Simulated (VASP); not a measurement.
# BAs (F-43m) in VASP: settings compared

BAs is run at these levels: PBE, LDA; tasks: single point.

Program: VASP 6.6.1. These are calculated values, not measurements. Logs are shortened: lines on timing, memory, paths and dates and some standing lists are left out, and cuts for length are marked.

### 1 The cell of the first run

The structure is cubic, space group F-43m (No. 216). Conventional cell: a = 4.809 Å, b = 4.809 Å, c = 4.809 Å, α = 90.00°, β = 90.00°, γ = 90.00°. B (site symmetry -43m) has 4 As at 2.08 Å within 2.8 Å. As (site symmetry -43m) has 4 B at 2.08 Å within 2.8 Å.

### 2 Single point, PBE

INCAR reads:

```
SYSTEM = BAs
PREC = Accurate ; ENCUT = 500
EDIFF = 1E-6 ; ISMEAR = -1
SIGMA = 0.01 ; LREAL = Auto
LASPH = .TRUE. ; NELM = 120
ALGO = Normal ; ISIF = 2
LWAVE = .FALSE. ; LCHARG = .FALSE.
GGA = PE ; NBANDS = 86
GGA_COMPAT = .FALSE.
```

KPOINTS reads:

```
Automatic mesh
0
G
  1 1 1
  0 0 0
```

POSCAR reads:

```
BAs
1.0
   -4.8093418000      4.8093418000     -4.8093418000
    4.8093418000      4.8093418000      4.8093418000
    4.8093418000     -4.8093418000     -4.8093418000
B As
16 16
Direct
    0.0000000000      0.0000000000      0.7500000000
    0.0000000000      0.2500000000      0.5000000000
    0.0000000000      0.5000000000      0.2500000000
    0.0000000000      0.7500000000      0.0000000000
    0.2500000000      0.0000000000      0.5000000000
    0.2500000000      0.2500000000      0.2500000000
    0.2500000000      0.5000000000      0.0000000000
    0.2500000000      0.7500000000      0.7500000000
    0.5000000000      0.0000000000      0.2500000000
    0.5000000000      0.2500000000      0.0000000000
    0.5000000000      0.5000000000      0.7500000000
    0.5000000000      0.7500000000      0.5000000000
    0.7500000000      0.0000000000      0.0000000000
    0.7500000000      0.2500000000      0.7500000000
    0.7500000000      0.5000000000      0.5000000000
    0.7500000000      0.7500000000      0.2500000000
    0.0000000000      0.0000000000      0.0000000000
    0.0000000000      0.2500000000      0.7500000000
    0.0000000000      0.5000000000      0.5000000000
    0.0000000000      0.7500000000      0.2500000000
    0.2500000000      0.0000000000      0.7500000000
    0.2500000000      0.2500000000      0.5000000000
    0.2500000000      0.5000000000      0.2500000000
    0.2500000000      0.7500000000      0.0000000000
    0.5000000000      0.0000000000      0.5000000000
    0.5000000000      0.2500000000      0.2500000000
    0.5000000000      0.5000000000      0.0000000000
    0.5000000000      0.7500000000      0.7500000000
    0.7500000000      0.0000000000      0.2500000000
    0.7500000000      0.2500000000      0.0000000000
    0.7500000000      0.5000000000      0.7500000000
    0.7500000000      0.7500000000      0.5000000000
```

Potentials or basis: VASP PAW PBE potentials, release 64 (B, As).

Started as:

```sh
cat potpaw_PBE.64/B/POTCAR potpaw_PBE.64/As/POTCAR > POTCAR
mpirun -np 1 vasp_gam > vasp.out
```

OUTCAR:

```text
SYSTEM = BAs
   PREC = Accurate
   ENCUT = 500
   EDIFF = 1E-6
   ISMEAR = -1
   LREAL = Auto
   LASPH = .TRUE.
   NELM = 120
   ISIF = 2
   GGA = PE

 ion  position               nearest neighbor table
   1  0.000  0.000  0.750-  17 2.08  18 2.08  21 2.08  32 2.08
   2  0.000  0.250  0.500-  18 2.08  19 2.08  22 2.08  29 2.08
   3  0.000  0.500  0.250-  19 2.08  20 2.08  23 2.08  30 2.08
   4  0.000  0.750  0.000-  17 2.08  20 2.08  24 2.08  31 2.08
   5  0.250  0.000  0.500-  20 2.08  21 2.08  22 2.08  25 2.08
   6  0.250  0.250  0.250-  17 2.08  22 2.08  23 2.08  26 2.08
[... 24 lines left out ...]
  31  0.750  0.500  0.750-   4 2.08  11 2.08  14 2.08  15 2.08
  32  0.750  0.750  0.500-   1 2.08  12 2.08  15 2.08  16 2.08

  LATTYP: Found a body centered cubic cell.
 ALAT       =     9.6186836000

  Lattice vectors:

 A1 = (  -4.8093418000,   4.8093418000,  -4.8093418000)
 A2 = (   4.8093418000,   4.8093418000,   4.8093418000)
 A3 = (   4.8093418000,  -4.8093418000,  -4.8093418000)

Analysis of symmetry for initial positions (statically):
=====================================================================
 Subroutine PRICEL returns following result:

  LATTYP: Found a face centered cubic cell.
 ALAT       =     4.8093418000

  Lattice vectors:

 A1 = (   2.4046709000,   0.0000000000,   2.4046709000)
 A2 = (  -0.0000000000,  -2.4046709000,   2.4046709000)
 A3 = (   2.4046709000,  -2.4046709000,   0.0000000000)

  16 primitive cells build up your supercell.

 Routine SETGRP: Setting up the symmetry group for a
 body centered cubic supercell.

 Subroutine GETGRP returns: Found 24 space group operations
 (whereof 24 operations were pure point group operations)
 out of a pool of 48 trial point group operations.

The static configuration has the point symmetry T_d .

Analysis of symmetry for dynamics (positions and initial velocities):
=====================================================================
 Subroutine PRICEL returns following result:

  LATTYP: Found a face centered cubic cell.
 ALAT       =     4.8093418000

  Lattice vectors:

 A1 = (   2.4046709000,   0.0000000000,   2.4046709000)
 A2 = (  -0.0000000000,  -2.4046709000,   2.4046709000)
 A3 = (   2.4046709000,  -2.4046709000,   0.0000000000)

  16 primitive cells build up your supercell.

 Routine SETGRP: Setting up the symmetry group for a
 body centered cubic supercell.

 Subroutine GETGRP returns: Found 24 space group operations
 (whereof 24 operations were pure point group operations)
 out of a pool of 48 trial point group operations.

The dynamic configuration has the point symmetry T_d .

 Subroutine INISYM returns: Found 24 space group operations
 (whereof 24 operations are pure point group operations),
 and found    16 'primitive' translations

----------------------------------------------------------------------------------------

                                     Primitive cell

  volume of cell :      27.8097

  direct lattice vectors                    reciprocal lattice vectors
     2.404670900  0.000000000  2.404670900     0.207928661  0.207928661  0.207928661
    -0.000000000 -2.404670900  2.404670900    -0.207928661 -0.207928661  0.207928661
     2.404670900 -2.404670900  0.000000000     0.207928661 -0.207928661 -0.207928661

  length of vectors
     3.400718200  3.400718200  3.400718200     0.360143005  0.360143005  0.360143005

  position of ions in fractional coordinates (direct lattice)
     0.250000000  0.250000000  0.250000000
     0.000000000  0.000000000  0.000000000

  ion indices of the primitive-cell ions
   primitive index   ion index
                 1           1
                 2          17

----------------------------------------------------------------------------------------

 KPOINTS: Automatic mesh

Automatic generation of k-mesh.
 Grid dimensions read from file:
 generate k-points for:    1    1    1

 Generating k-lattice:

  Cartesian coordinates                     Fractional coordinates (reciprocal lattice)
     0.000000000  0.103964330 -0.103964330     1.000000000  0.000000000  0.000000000
     0.103964330  0.103964330  0.000000000     0.000000000  1.000000000  0.000000000
     0.103964330  0.000000000 -0.103964330     0.000000000  0.000000000  1.000000000

  Length of vectors
     0.147027766  0.147027766  0.147027766

  Shift w.r.t. Gamma in fractional coordinates (k-lattice)
     0.000000000  0.000000000  0.000000000

 Subroutine IBZKPT returns following result:
 ===========================================

 Found      1 irreducible k-points:

 Following reciprocal coordinates:
            Coordinates               Weight
  0.000000  0.000000  0.000000      1.000000
   k-points           NKPTS =      1   k-points in BZ     NKDIM =      1   number of bands    NBANDS=     86
   number of dos      NEDOS =    301   number of ions     NIONS =     32
   total plane-waves  NPLWV = 262144
   dimension x,y,z NGX =    64 NGY =   64 NGZ =   64
   dimension x,y,z NGXF=   128 NGYF=  128 NGZF=  128
   ions per type =              16  16
   NGX,Y,Z   is equivalent  to a cutoff of  12.77, 12.77, 12.77 a.u.
   NGXF,Y,Z  is equivalent  to a cutoff of  25.55, 25.55, 25.55 a.u.
 SYSTEM =  BAs
   PREC   = accura    normal or accurate (medium, high low for compatibility)
   ISTART =      0    job   : 0-new  1-cont  2-samecut
   ICHARG =      2    charge: 1-file 2-atom 10-const
   ISPIN  =      1    spin polarized calculation?
   LNONCOLLINEAR =      F non collinear calculations
   LSORBIT =      F    spin-orbit coupling
   LASPH  =      T    aspherical Exc in radial PAW
   ENCUT  =  500.0 eV  36.75 Ry    6.06 a.u.  15.19 15.19 15.19*2*pi/ulx,y,z
   NELM   =    120;   NELMIN=  2; NELMDL= -5     # of ELM steps
   EDIFF  = 0.1E-05   stopping-criterion for ELM
   LREAL  =      T    real-space projection
   EDIFFG = 0.1E-04   stopping-criterion for IOM
   NSW    =      0    number of steps for IOM
   IBRION =     -1    ionic relax: 0-MD 1-quasi-New 2-CG
   NFREE  =      0    steps in history (QN), initial steepest desc. (CG)
   ISIF   =      2    stress and relaxation
   ISYM   =      2    0-nonsym 1-usesym 2-fastsym
   POTIM  = 0.5000    time-step for ionic-motion
   TEBEG  =    0.0;   TEEND  =   0.0 temperature during run
   PSTRESS=    0.0 pullay stress
   NELECT =     128.0000    total number of electrons
   NUPDOWN=      -1.0000    fix difference up-down
   EMIN   =  10.00;   EMAX   =-10.00  energy-range for DOS
   EFERMI =   0.00;   METHOD = LEGACY
   ISMEAR =    -1;   SIGMA  =   0.01  broadening in eV -4-tet -1-fermi 0-gaus
   EFERMI_NEDOS =   21; number of points for ismear=-14 and -15
   IALGO  =     38    algorithm
   IMIX   =      4    mixing-type and parameters
     AMIX     =   0.40;   BMIX     =  1.00
     AMIX_MAG =   1.60;   BMIX_MAG =  1.00
  volume/ion in A,a.u.               =      13.90        93.83
  Fermi-wavevector in a.u.,A,eV,Ry     =   1.080702  2.042230 15.890465  1.167916
  Thomas-Fermi vector in A             =   2.216699
   LORBIT       =      0    0 simple, 1 ext, 2 COOP (PROOUT), +10 PAW based schemes
   GGA     = PE    functional components
   LHFCALC =     F    Hartree Fock is set to
   AEXX    =    0.0000 exact exchange contribution
   IVDW    =     0    specifies the selected vdW correction
   LEPSILON=     F    determine dielectric tensor
   LRPA    =     F    only Hartree local field effects (RPA)
 non-spin polarized calculation
  energy-cutoff  :      500.00
  volume of cell :      444.96
 maximum number of plane-waves:      5649
 NGX is ok and might be reduce to    64

 number of electron     128.0000001 magnetization

 Free energy of the ion-electron system (eV)
  ---------------------------------------------------
  ext. energy  EPLUGINS =         0.00000000
  ---------------------------------------------------
  free energy    TOTEN  =      -177.37720355 eV

  energy without entropy =     -177.37720355  energy(sigma->0) =     -177.37720355

 E-fermi :   6.2733     XC(G=0): -10.4665

 val. band max:        5.9742660179   @ k =   0.0000   0.0000   0.0000
 cond. band min:       7.3882889996   @ k =   0.0000   0.0000   0.0000
 fundamental gap:      1.4140229817
 Fermi energy:         6.2733247735

 k-point     1 :       0.0000    0.0000    0.0000
  band No.  band energies     occupation
      1      -9.2686      2.00000
      2      -6.8012      2.00000
      3      -6.8012      2.00000
      4      -6.8012      2.00000
      5      -6.8012      2.00000
      6      -6.8012      2.00000
[... 68 lines left out ...]
     75       9.4213      0.00000
     76       9.4213      0.00000
 [bands above 76 left out]

------------------------ aborting loop because EDIFF is reached ----------------------------------------

  FORCE on cell =-STRESS in cart. coord.  units (eV):
  Direction    XX          YY          ZZ          XY          YZ          ZX
  --------------------------------------------------------------------------------------
  -------------------------------------------------------------------------------------
  Total        5.9001455      5.9001455      5.9001455      0.0000000     -0.0000000      0.0000000
  in kB       21.2449829     21.2449829     21.2449829      0.0000000     -0.0000000      0.0000000
  external PRESSURE =      21.2449829 kB  Pullay stress =       0.0000000 kB

 VOLUME and BASIS-vectors are now :
 -----------------------------------------------------------------------------
  energy-cutoff  :      500.00
  volume of cell :      444.96
      direct lattice vectors                 reciprocal lattice vectors
    -4.809341800  4.809341800 -4.809341800     0.000000000  0.103964330 -0.103964330
     4.809341800  4.809341800  4.809341800     0.103964330  0.103964330  0.000000000
     4.809341800 -4.809341800 -4.809341800     0.103964330  0.000000000 -0.103964330

 POSITION                                       TOTAL-FORCE (eV/Angst)
 -----------------------------------------------------------------------------------
      3.60701     -3.60701     -3.60701        -0.000000     -0.000000      0.000000
      3.60701     -1.20234     -1.20234        -0.000000      0.000000      0.000000
      3.60701      1.20234      1.20234        -0.000000     -0.000000      0.000000
      3.60701      3.60701      3.60701        -0.000000      0.000000      0.000000
      1.20234     -1.20234     -3.60701        -0.000000     -0.000000      0.000000
      1.20234      1.20234     -1.20234        -0.000000     -0.000000      0.000000
[... 24 lines left out ...]
      2.40467      2.40467     -4.80934        -0.000000     -0.000000     -0.000000
      2.40467      4.80934     -2.40467         0.000000      0.000000      0.000000
 -----------------------------------------------------------------------------------
    total drift:                               -0.000002     -0.000002      0.000002

  FREE ENERGIE OF THE ION-ELECTRON SYSTEM (eV)
  ---------------------------------------------------
  free  energy   TOTEN  =      -177.3772035548 eV

  energy  without entropy=     -177.3772035548  energy(sigma->0) =     -177.37720355
```

Wall time 89 s (1 thread of Intel Xeon 8259CL, shared host); peak memory 0.52 GiB.

Results:

- Free energy: -177.3772 eV
- Pressure: 2.1 GPa
- Band gap on the k mesh: 1.41 eV

Levels at points of the mesh, in eV from the valence-band top:
| k point | band 61 | band 62 | band 63 | band 64 | band 65 | band 66 | band 67 | band 68 |
| --- | --- | --- | --- | --- | --- | --- | --- | --- |
| (0.00, 0.00, 0.00) | -1.94 | 0.00 | 0.00 | 0.00 | 1.41 | 1.41 | 1.41 | 1.43 |

Caveat: the k points lie up to 0.92 Å⁻¹ apart, too coarse for converged energies, forces and pressures; an odd mesh through Γ misses points on the zone boundary, where band edges can lie.

### 3 Single point, PBE

INCAR reads:

```
SYSTEM = BAs
PREC = Accurate
ENCUT = 500
EDIFF = 1E-6
ISMEAR = 0
SIGMA = 0.01
LREAL = Auto
LASPH = .TRUE.
NELM = 120
ALGO = Normal
ISIF = 2
LWAVE = .FALSE.
LCHARG = .TRUE.
GGA = PE
LELF = .TRUE.
LVHAR = .TRUE.
NBANDS = 86
GGA_COMPAT = .FALSE.
```

KPOINTS reads:

```
Automatic mesh
0
Gamma
  1 1 1
  0.25 0.25 0.25
```

POSCAR is that of step 2.

Potentials or basis: VASP PAW PBE potentials, release 64 (B, As).

Started as:

```sh
cat potpaw_PBE.64/B/POTCAR potpaw_PBE.64/As/POTCAR > POTCAR
mpirun -np 1 vasp_std > vasp.out
```

Run time: 1.9 min. Hardware: 1 thread of Intel Xeon 8259CL, shared host; peak memory 0.53 GiB.

It converged, with:

```
Free energy            : -180.3029 eV
Pressure               : 0.7 GPa
Band gap on the k mesh : 3.51 eV
```

Levels at points of the mesh, in eV from the valence-band top:
```
           k point  band 60  band 61  band 62  band 63  band 64  band 65  band 66  band 67  band 68  band 69
(0.25, 0.25, 0.25)     0.00     0.00     0.00     0.00     0.00     3.51     3.51     3.51     3.51     3.51
```

Caveat: the k points lie up to 0.92 Å⁻¹ apart; a shifted mesh leaves out Γ, where band edges can lie.

### 4 Single point, LDA

INCAR reads:

```
SYSTEM = BAs
PREC     = Accurate       ! precision mode
ENCUT    = 500            ! plane-wave cutoff, eV
EDIFF    = 1E-6           ! SCF threshold, eV
ISMEAR   = -1             ! smearing method
SIGMA    = 0.01           ! smearing width, eV
LREAL    = Auto         
LASPH    = .TRUE.         ! aspherical terms in the spheres
NELM     = 120            ! most SCF steps
ALGO     = Normal         ! electronic algorithm
ISIF     = 2              ! what is computed and relaxed
LWAVE    = .FALSE.        ! write WAVECAR
LCHARG   = .FALSE.        ! write CHGCAR
NBANDS   = 86             ! bands
GGA_COMPAT= .FALSE.
```

KPOINTS is that of step 3.

POSCAR is that of step 3.

Potentials or basis: VASP PAW LDA potentials, release 64 (B, As).

Started as:

```sh
cat potpaw_LDA.64/B/POTCAR potpaw_LDA.64/As/POTCAR > POTCAR
mpirun -np 1 vasp_std > vasp.out
```

Run time: 78 s. Hardware: 1 thread of Intel Xeon 8259CL, shared host; peak memory 0.39 GiB.

It converged, with:

* Free energy: -204.1639 eV
* Pressure: -5.6 GPa
* Band gap on the k mesh: 3.44 eV

Levels at points of the mesh, in eV from the valence-band top:
```
           k point  band 61  band 62  band 63  band 64  band 65  band 66  band 67  band 68
(0.25, 0.25, 0.25)     0.00     0.00     0.00     0.00     3.44     3.44     3.44     3.44
```

Caveat: the k points lie up to 0.92 Å⁻¹ apart; a shifted mesh leaves out Γ, where band edges can lie.

### 5 Summary

| level | potentials or basis | k mesh | smearing | gap on the mesh (eV) | pressure (GPa) |
| --- | --- | --- | --- | --- | --- |
| PBE | VASP PAW PBE potentials, release 64 (B, As) | 1 × 1 × 1 | fermi-dirac 0.01 eV | 1.41 | 2.1 |
| PBE | VASP PAW PBE potentials, release 64 (B, As) | 1 × 1 × 1, shifted | gaussian 0.01 eV | 3.51 | 0.7 |
| LDA | VASP PAW LDA potentials, release 64 (B, As) | 1 × 1 × 1, shifted | fermi-dirac 0.01 eV | 3.44 | -5.6 |

Alike in all rows: task single point; no spin polarisation; cell as given; cutoff (eV) 500.

Caveats: all runs use coarse meshes; a shifted mesh leaves out Γ, where band edges can lie (at least some runs); an odd mesh through Γ misses points on the zone boundary, where band edges can lie (at least some runs).

Absolute energies hang on the potentials; compare differences alone.
